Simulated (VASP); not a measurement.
# V2N3 (P-3m1) in VASP: a series of runs

Runs on V2N3. Level: PBEsol. Tasks: relaxation of cell and atoms, relaxation of shape and atoms at fixed volume.

Everything below comes from runs of VASP 6.6.1. Logs are shortened: lines on timing, memory, paths and dates and some standing lists are left out, and cuts for length are marked.

## (1) The cell of the first run

The structure is trigonal, space group P-3m1 (No. 164). Conventional cell: a = 2.780 Å, b = 2.780 Å, c = 6.198 Å, α = 90.00°, β = 90.00°, γ = 120.00°. V (site symmetry 3m) has 6 N at 2.01 to 2.02 Å and 6 V at 2.78 Å within 2.8 Å. Within 2.8 Å of N (site symmetry -3m) lie 6 V at 2.02 Å and 8 N at 2.43 to 2.78 Å. Within 1.8 Å of N (site symmetry 3m) lie 1 N at 1.33 Å.

## (2) Relaxation of cell and atoms, PBEsol

INCAR

```
PREC = Accurate ; ENCUT = 600
EDIFF = 1E-7 ; ISMEAR = 0
SIGMA = 0.1 ; LREAL = F
LASPH = T ; NELM = 60
ALGO = Normal ; ISIF = 3
LWAVE = F ; LCHARG = F
GGA = PS ; IBRION = 2
NSW = 100 ; EDIFFG = -0.005
```

KPOINTS

```
Automatic mesh
0
Gamma
  12 12 6
```

POSCAR

```
V2N3
1.0
    2.7803734928      0.0000000000      0.0000000000
   -1.3901867464      2.4078740768      0.0000000000
    0.0000000000      0.0000000000      6.1979242968
V N
2 3
Direct
    0.6666666667      0.3333333333      0.3020533532
    0.3333333333      0.6666666667      0.6979466468
    0.0000000000      0.0000000000      0.5000000000
    0.0000000000      0.0000000000      0.1074274127
    0.0000000000      0.0000000000      0.8925725873
```

Potentials or basis: VASP PAW PBE potentials, release 64 (V_sv, N).

The run is started by

```bash
cat potpaw_PBE.64/V_sv/POTCAR potpaw_PBE.64/N/POTCAR > POTCAR
mpirun -np 1 vasp_std > vasp.out
```

OUTCAR:

```text
PREC = Accurate
   ENCUT = 600
   EDIFF = 1E-7
   ISMEAR = 0
   LREAL = F
   LASPH = T
   NELM = 60
   ISIF = 3
   GGA = PS
   IBRION = 2
   NSW = 100
   EDIFFG = -0.005

 ion  position               nearest neighbor table
   1  0.667  0.333  0.302-   4 2.01   4 2.01   4 2.01   3 2.02   3 2.02   3 2.02
   2  0.333  0.667  0.698-   5 2.01   5 2.01   5 2.01   3 2.02   3 2.02   3 2.02
   3  0.000  0.000  0.500-   1 2.02   2 2.02   1 2.02   2 2.02   1 2.02   2 2.02
   4  0.000  0.000  0.107-   5 1.33   1 2.01   1 2.01   1 2.01
   5  0.000  0.000  0.893-   4 1.33   2 2.01   2 2.01   2 2.01

  LATTYP: Found a hexagonal cell.
 ALAT       =     2.7803734928
 C/A-ratio  =     2.2291696827

  Lattice vectors:

 A1 = (   2.7803734928,   0.0000000000,   0.0000000000)
 A2 = (  -1.3901867464,   2.4078740768,   0.0000000000)
 A3 = (   0.0000000000,   0.0000000000,   6.1979242968)

Analysis of symmetry for initial positions (statically):
=====================================================================
 Subroutine PRICEL returns:
 Original cell was already a primitive cell.

 Routine SETGRP: Setting up the symmetry group for a
 hexagonal supercell.

 Subroutine GETGRP returns: Found 12 space group operations
 (whereof 12 operations were pure point group operations)
 out of a pool of 24 trial point group operations.

The static configuration has the point symmetry D_3d.

Analysis of symmetry for dynamics (positions and initial velocities):
=====================================================================
 Subroutine PRICEL returns:
 Original cell was already a primitive cell.

 Routine SETGRP: Setting up the symmetry group for a
 hexagonal supercell.

 Subroutine GETGRP returns: Found 12 space group operations
 (whereof 12 operations were pure point group operations)
 out of a pool of 24 trial point group operations.

The dynamic configuration has the point symmetry D_3d.

 Subroutine INISYM returns: Found 12 space group operations
 (whereof 12 operations are pure point group operations),
 and found     1 'primitive' translations

----------------------------------------------------------------------------------------

                                     Primitive cell

  volume of cell :      41.4938

  direct lattice vectors                    reciprocal lattice vectors
     2.780373493  0.000000000  0.000000000     0.359663909  0.207652055  0.000000000
    -1.390186746  2.407874077  0.000000000     0.000000000  0.415304110  0.000000000
     0.000000000  0.000000000  6.197924297     0.000000000  0.000000000  0.161344339

  length of vectors
     2.780373493  2.780373493  6.197924297     0.415304110  0.415304110  0.161344339

  position of ions in fractional coordinates (direct lattice)
     0.666666667  0.333333333  0.302053353
     0.333333333  0.666666667  0.697946647
     0.000000000  0.000000000  0.500000000
     0.000000000  0.000000000  0.107427413
     0.000000000  0.000000000  0.892572587

  ion indices of the primitive-cell ions
   primitive index   ion index
                 1           1
                 2           2
                 3           3
                 4           4
                 5           5

----------------------------------------------------------------------------------------

 KPOINTS: Automatic mesh

Automatic generation of k-mesh.
 Grid dimensions read from file:
 generate k-points for:   12   12    6

 Generating k-lattice:

  Cartesian coordinates                     Fractional coordinates (reciprocal lattice)
     0.029971992  0.017304338  0.000000000     0.083333333 -0.000000000  0.000000000
     0.000000000  0.034608676  0.000000000     0.000000000  0.083333333  0.000000000
     0.000000000  0.000000000  0.026890723     0.000000000  0.000000000  0.166666667

  Length of vectors
     0.034608676  0.034608676  0.026890723

  Shift w.r.t. Gamma in fractional coordinates (k-lattice)
     0.000000000  0.000000000  0.000000000

 Subroutine IBZKPT returns following result:
 ===========================================

[... 40 lines left out ...]
    -1.390186746  2.407874077  0.000000000     0.000000000  0.415304110  0.000000000
     0.000000000  0.000000000  6.197924297     0.000000000  0.000000000  0.161344339
[... 40 lines left out ...]
 POSITION                                       TOTAL-FORCE (eV/Angst)
 -----------------------------------------------------------------------------------
      1.39071      0.80293      1.87535        -0.000000     -0.000000      0.000160
     -0.00000      1.60585      4.33292         0.000000      0.000000     -0.000160
     -0.00000     -0.00000      3.10414         0.000000      0.000000      0.000000
     -0.00000     -0.00000      0.67041         0.000000      0.000000     -0.214556
     -1.39071      2.40878      5.53786        -0.000000     -0.000000      0.214556
 -----------------------------------------------------------------------------------
    total drift:                                0.000000     -0.000000      0.000000

  FREE ENERGIE OF THE ION-ELECTRON SYSTEM (eV)
  ---------------------------------------------------
  free  energy   TOTEN  =       -49.9018618972 eV

  energy  without entropy=      -49.8916868769  energy(sigma->0) =      -49.89677439

--------------------------------------- Ionic step        3  -------------------------------------------

 number of electron      40.9999998 magnetization

 Free energy of the ion-electron system (eV)
  ---------------------------------------------------
  ext. energy  EPLUGINS =         0.00000000
  ---------------------------------------------------
  free energy    TOTEN  =       -49.90274141 eV

  energy without entropy =      -49.89265371  energy(sigma->0) =      -49.89769756

 E-fermi :  10.2993     XC(G=0): -13.5955

 val. band max:       10.2729592740   @ k =   0.3333   0.0000   0.5000
 cond. band min:      10.3116559718   @ k =   0.3333   0.0833   0.1667
 fundamental gap:      0.0386966978
 Fermi energy:        10.2993432042

 k-point     1 :       0.0000    0.0000    0.0000
  band No.  band energies     occupation
      1     -54.1495      2.00000
      2     -54.1119      2.00000
      3     -28.2347      2.00000
      4     -27.9415      2.00000
      5     -27.8937      2.00000
      6     -27.8937      2.00000
[... 16 lines left out ...]
     23      11.4038      0.00000
     24      12.3986      0.00000
[... 598 lines left out ...]
      2     -54.0924      2.00000
      3     -28.1918      2.00000
      4     -28.0502      2.00000
      5     -28.0150      2.00000
      6     -27.9322      2.00000
[... 16 lines left out ...]
     23      11.9443      0.00000
     24      12.1696      0.00000

 [... further k-points ...]

------------------------ aborting loop because EDIFF is reached ----------------------------------------

  FORCE on cell =-STRESS in cart. coord.  units (eV):
  Direction    XX          YY          ZZ          XY          YZ          ZX
  --------------------------------------------------------------------------------------
  -------------------------------------------------------------------------------------
  Total        0.0140065      0.0140065      0.0024861      0.0000000      0.0000000     -0.0000000
  in kB        0.5404916      0.5404916      0.0959336      0.0000000      0.0000000     -0.0000000
  external PRESSURE =       0.3923056 kB  Pullay stress =       0.0000000 kB

 VOLUME and BASIS-vectors are now :
 -----------------------------------------------------------------------------
  energy-cutoff  :      600.00
  volume of cell :       41.52
      direct lattice vectors                 reciprocal lattice vectors
     2.780639049  0.000000000  0.000000000     0.359629561  0.207632224  0.000000000
    -1.390319525  2.408104056 -0.000000000    -0.000000000  0.415264447  0.000000000
    -0.000000000 -0.000000000  6.200562395    -0.000000000  0.000000000  0.161275693

 POSITION                                       TOTAL-FORCE (eV/Angst)
 -----------------------------------------------------------------------------------
      1.39032      0.80270      1.87293        -0.000000     -0.000000      0.002003
     -0.00000      1.60540      4.32763         0.000000      0.000000     -0.002003
     -0.00000     -0.00000      3.10028        -0.000000     -0.000000      0.000000
      1.39032      2.40810      0.66700         0.000000      0.000000     -0.003031
     -0.00000     -0.00000      5.53356        -0.000000     -0.000000      0.003031
 -----------------------------------------------------------------------------------
    total drift:                                0.000000     -0.000000     -0.000000

  FREE ENERGIE OF THE ION-ELECTRON SYSTEM (eV)
  ---------------------------------------------------
  free  energy   TOTEN  =       -49.9027414107 eV

  energy  without entropy=      -49.8926537088  energy(sigma->0) =      -49.89769756

 reached required accuracy - stopping structural energy minimisation
```

It took 1.9 min on 1 thread of Intel Xeon 6975P-C (Granite Rapids), shared host; peak memory 0.25 GiB.

What came out:

```
Free energy                           : -49.9027 eV
Relaxed volume                        : 8.30 Å³/atom
Relaxed cell                          : a = 2.781 Å, b = 2.781 Å, c = 6.201 Å, α = 90.00°, β = 90.00°, γ = 120.00°
Space group after relaxing (to 0.1 Å) : P-3m1 (No. 164)
Energy gained by relaxing             : 0.0 meV/atom
Ionic steps                           : 3
Pressure after relaxing               : 0.0 GPa
Largest force after relaxing          : 0.003 eV/Å
Band gap on the k mesh                : zero (an odd number of electrons rules out a gap without spin polarisation)
```

Forces in eV/Å, atoms in the order of the input:
```
V    0.000  0.000  0.002
V    0.000  0.000 -0.002
N    0.000  0.000  0.000
N    0.000  0.000 -0.003
N    0.000  0.000  0.003
```

Step by step:
```
step  energy change (eV)  largest force (eV/Å)  pressure (GPa)  volume (Å³)
   1              0.0000                0.0718            0.32        41.49
   2              0.0008                0.2146           -0.77        41.59
   3             -0.0001                0.0030            0.04        41.52
```

Final structure:
```
CELL_PARAMETERS angstrom
2.78064 0.00000 0.00000
-1.39032 2.40810 0.00000
0.00000 0.00000 6.20056
ATOMIC_POSITIONS crystal
V 0.66667 0.33333 0.30206
V 0.33333 0.66667 0.69794
N 0.00000 0.00000 0.50000
N 0.00000 0.00000 0.10757
N 0.00000 0.00000 0.89243
```

Levels at points of the mesh, in eV from the Fermi level:
```
           k point  band 17  band 18  band 19  band 20  band 21  band 22  band 23  band 24
(0.00, 0.00, 0.00)    -3.62    -2.06    -2.06    -0.62     0.40     0.40     1.10     2.10
(0.50, 0.00, 0.00)    -3.84    -3.41    -1.37    -1.28     0.24     1.85     2.07     2.48
(0.00, 0.00, 0.50)    -3.42    -1.51    -1.20    -1.20     0.20     0.20     1.11     1.33
(0.50, 0.00, 0.50)    -4.75    -2.34    -1.85    -0.62     0.31     1.77     2.32     2.47
```

Caveat: the PAW data sets were made with another functional, which shifts forces and pressure a little; the run has no spin polarisation. With open d or f shells a metallic result of PBEsol can be an artefact of self-interaction; +U or a hybrid may open a gap.

## (3) Relaxation of shape and atoms at fixed volume, PBEsol (8.54 Å³/atom)

This run uses another cell than the first one, of 8.54 Å³/atom.

INCAR

```
ALGO = Normal ; EDIFF = 1E-6
EDIFFG = -0.01 ; ENCUT = 600
GGA = PS ; IBRION = 2
ISIF = 4 ; ISMEAR = 0
LASPH = True ; LCHARG = False
LREAL = False ; LWAVE = False
NELM = 100 ; NSW = 50
PREC = Accurate ; SIGMA = 0.1
```

KPOINTS

```
k-points
0
Gamma
  12 12 6
```

POSCAR

```
V2N3
1.0
    2.8073114280      0.0000000000      0.0000000000
   -1.4036557140      2.4312030130      0.0000000000
    0.0000000000      0.0000000000      6.2577078950
V N
2 3
Direct
    0.6666666667      0.3333333333      0.3021155165
    0.3333333333      0.6666666667      0.6978844835
    0.0000000000      0.0000000000      0.5000000000
    0.0000000000      0.0000000000      0.1074399106
    0.0000000000      0.0000000000      0.8925600894
```

Potentials or basis: VASP PAW PBE potentials, release 64 (V_sv, N).

The run is started by

```bash
cat potpaw_PBE.64/V_sv/POTCAR potpaw_PBE.64/N/POTCAR > POTCAR
mpirun -np 1 vasp_std > vasp.out
```

Run time: 3.1 min. Hardware: 1 thread of Intel Xeon 6975P-C (Granite Rapids), shared host; peak memory 0.24 GiB.

The run converged. Its results:

```
Free energy                  : -49.8737 eV
Energy gained by relaxing    : 0.3 meV/atom
Ionic steps                  : 7
Pressure after relaxing      : -8.5 GPa
Largest force after relaxing : 0.005 eV/Å
Band gap on the k mesh       : zero (an odd number of electrons rules out a gap without spin polarisation)
```

Forces on the atoms (eV/Å):
```
V    0.000  0.000 -0.005
V    0.000  0.000  0.005
N    0.000  0.000  0.000
N    0.000  0.000  0.002
N    0.000  0.000 -0.002
```

The path:
```
step  energy change (eV)  largest force (eV/Å)  pressure (GPa)  volume (Å³)
   1              0.0000                0.1020           -8.99        42.71
   2              0.0022                0.4333           -7.79        42.71
   3             -0.0014                0.0954           -8.56        42.71
   4             -0.0015                0.0858           -8.47        42.71
   5             -0.0017                0.0217           -8.47        42.71
   6             -0.0017                0.0211           -8.54        42.71
   7             -0.0017                0.0047           -8.52        42.71
```

Final structure:
```
V N
1.0
     2.81214    0.00000    0.00000
    -1.40607    2.43538    0.00000
     0.00000    0.00000    6.23626
V N
2 3
Direct
  0.66667 0.33333 0.30202
  0.33333 0.66667 0.69798
  0.00000 0.00000 0.50000
  0.00000 0.00000 0.10744
  0.00000 0.00000 0.89256
```

Levels at points of the mesh, in eV from the Fermi level:
```
           k point  band 16  band 17  band 18  band 19  band 20  band 21  band 22  band 23  band 24
(0.00, 0.00, 0.00)    -3.58    -3.58    -2.02    -2.02    -0.59     0.36     0.36     1.08     2.01
(0.50, 0.00, 0.00)    -5.02    -3.81    -3.32    -1.34    -1.24     0.24     1.74     1.95     2.34
(0.00, 0.00, 0.50)    -4.19    -3.36    -1.43    -1.18    -1.18     0.18     0.18     1.07     1.25
(0.50, 0.00, 0.50)    -4.85    -4.65    -2.26    -1.80    -0.64     0.31     1.67     2.20     2.35
```

Caveat: the PAW data sets were made with another functional, which shifts forces and pressure a little; the run has no spin polarisation.

## (4) Relaxation of shape and atoms at fixed volume, PBEsol (8.79 Å³/atom)

This run uses another cell than the first one, of 8.79 Å³/atom.

INCAR

```
SYSTEM = V2N3
PREC = Accurate ; ENCUT = 600
EDIFF = 1E-7 ; ISMEAR = 0
SIGMA = 0.1 ; LREAL = .FALSE.
LASPH = .TRUE. ; NELM = 80
ALGO = Normal ; ISIF = 4
LWAVE = .FALSE. ; LCHARG = .FALSE.
GGA = PS ; IBRION = 2
NSW = 50 ; EDIFFG = -0.01
```

KPOINTS

```
regular mesh
0
G
  12 12 6
  0 0 0
```

POSCAR

```
V2N3
1.0
    2.8394081363      0.0000000000      0.0000000000
   -1.4197040682      2.4589995778      0.0000000000
    0.0000000000      0.0000000000      6.2951990905
V N
2 3
Direct
    0.6666666667      0.3333333333      0.3020679443
    0.3333333333      0.6666666667      0.6979320557
    0.0000000000      0.0000000000      0.5000000000
    0.0000000000      0.0000000000      0.1072617286
    0.0000000000      0.0000000000      0.8927382714
```

The run is started by

```bash
cat potpaw_PBE.64/V_sv/POTCAR potpaw_PBE.64/N/POTCAR > POTCAR
mpirun -np 1 vasp_std > vasp.out
```

It took 3.5 min on 1 thread of Intel Xeon 6975P-C (Granite Rapids), shared host; peak memory 0.24 GiB.

It converged, with:

```yaml
Free_energy: -49.7805 eV
Energy_gained_by_relaxing: 0.3 meV/atom
Ionic_steps: 6
Pressure_after_relaxing: -16.1 GPa
Band_gap_on_the_k_mesh: zero (an odd number of electrons rules out a gap without spin polarisation)
```

Forces on the atoms (eV/Å):
```
V    0.000  0.000 -0.002
V    0.000  0.000  0.002
N    0.000  0.000  0.000
N    0.000  0.000  0.002
N    0.000  0.000 -0.002
```

Step by step:
```tsv
step	energy change (eV)	largest force (eV/Å)	pressure (GPa)	volume (Å³)
1	0.0000	0.0988	-16.60	43.95
2	0.0018	0.3935	-15.46	43.95
3	-0.0015	0.0905	-16.16	43.95
4	-0.0016	0.0725	-16.11	43.95
5	-0.0017	0.0194	-16.14	43.95
6	-0.0017	0.0020	-16.12	43.95
```

Final structure:
```cif
data_structure
_symmetry_space_group_name_H-M 'P 1'
_symmetry_Int_Tables_number 1
_cell_length_a 2.8445
_cell_length_b 2.8445
_cell_length_c 6.2729
_cell_angle_alpha 90.000
_cell_angle_beta 90.000
_cell_angle_gamma 120.000
_cell_volume 43.95
loop_
_atom_site_label
_atom_site_type_symbol
_atom_site_fract_x
_atom_site_fract_y
_atom_site_fract_z
_atom_site_occupancy
V1 V 0.66667 0.33333 0.30196 1
V2 V 0.33333 0.66667 0.69804 1
N1 N 0.00000 0.00000 0.50000 1
N2 N 0.00000 0.00000 0.10727 1
N3 N 0.00000 0.00000 0.89273 1
```

Levels at points of the mesh, in eV from the Fermi level:
| k point | band 16 | band 17 | band 18 | band 19 | band 20 | band 21 | band 22 | band 23 | band 24 |
| --- | --- | --- | --- | --- | --- | --- | --- | --- | --- |
| (0.00, 0.00, 0.00) | -3.53 | -3.53 | -1.97 | -1.97 | -0.57 | 0.33 | 0.33 | 1.05 | 1.91 |
| (0.50, 0.00, 0.00) | -4.90 | -3.78 | -3.23 | -1.31 | -1.20 | 0.25 | 1.64 | 1.84 | 2.19 |
| (0.00, 0.00, 0.50) | -4.11 | -3.29 | -1.35 | -1.16 | -1.16 | 0.16 | 0.16 | 1.03 | 1.18 |
| (0.50, 0.00, 0.50) | -4.70 | -4.55 | -2.18 | -1.75 | -0.66 | 0.30 | 1.57 | 2.07 | 2.24 |

Caveat: the PAW data sets were made with another functional, which shifts forces and pressure a little; the run has no spin polarisation. With open d or f shells a metallic result of PBEsol can be an artefact of self-interaction; +U or a hybrid may open a gap.

## (5) Summary

```tsv
task	cell	gap on the mesh (eV)	pressure (GPa)
relaxation of cell and atoms	relaxed from a = 2.780, b = 2.780, c = 6.198 Å, angles 90.0, 90.0, 120.0°, 5 atoms, atomic positions A	none	0.0
relaxation of shape and atoms at fixed volume	relaxed from a = 2.807, b = 2.807, c = 6.258 Å, angles 90.0, 90.0, 120.0°, 5 atoms, atomic positions B	none	-8.5
relaxation of shape and atoms at fixed volume	relaxed from a = 2.839, b = 2.839, c = 6.295 Å, angles 90.0, 90.0, 120.0°, 5 atoms, atomic positions C	none	-16.1
```

Alike in all rows: level PBEsol; potentials or basis VASP PAW PBE potentials, release 64 (V_sv, N); no spin polarisation; k mesh 12 × 12 × 6; cutoff (eV) 600; smearing gaussian 0.1 eV.

Caveats: the PAW data sets were made with another functional, which shifts forces and pressure a little; the run has no spin polarisation.

Total energies depend on the potentials used, so only differences within one code and one set of settings carry meaning.

The gap in the log of VASP goes by the Fermi energy; the results here count the filled bands.